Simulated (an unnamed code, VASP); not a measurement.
**MoS2: VASP beside the unnamed code**

```
CELL_PARAMETERS angstrom
3.10358 0.00000 0.00000
-1.55179 2.68778 0.00000
0.00000 0.00000 11.50783
ATOMIC_POSITIONS crystal
Mo 0.33333 0.66667 0.25000
Mo 0.66667 0.33333 0.75000
S 0.33333 0.66667 0.61363
S 0.66667 0.33333 0.11363
S 0.33333 0.66667 0.88637
S 0.66667 0.33333 0.38637
```

Alike in both runs: task single point; functional PBE; dispersion D3(BJ); k mesh 15 × 15 × 4; occupations gaussian, width 0.02 eV; no spin polarisation.

```csv
,VASP,unnamed code
version,VASP 6.6.1,unnamed code
potentials or method,"VASP PAW PBE potentials, release 64 (Mo_sv, S)","scalar-relativistic, plane waves, PAW"
plane-wave cutoff (eV),520,420
valence electrons in the cell,52,52
```

VASP gave:

| Item | Value |
| --- | --- |
| gap on the k mesh at the Fermi level (eV) | 0.51 |
| least direct gap on the mesh (eV) | 1.81 |
| pressure (GPa) | 5.4 |
| rms of the force components (eV/Å) | 0.008 |

Q: Estimate the unnamed code's values.

A: gap on the k mesh at the Fermi level (eV): 0.49; least direct gap on the mesh (eV): 1.80; pressure (GPa): 5.6; rms of the force components (eV/Å): 0.000.

Atom by atom the forces differ by 0.008 eV/Å (rms over components).

Run times:

|  | VASP | unnamed code |
| --- | --- | --- |
| wall time | not given | 4.6 s |
| run on | 1 core | 2 threads |
| processor | Intel Xeon Platinum 8259CL (Skylake/Cascade Lake) | Intel Xeon 6975P-C (Granite Rapids) |
| launch command | `mpirun -np 1 vasp_std > vasp.out` | `dft run input.yaml --threads 2 --pin off --max-ram 5120MiB --backend cpu --events-out ev --progress --plain --runs-dir out` |

Each run was timed once on a host shared with other jobs, which can slow it. A run may also have computed things that aren't shown. The unnamed code was a development build. These times show the scale of the cost.
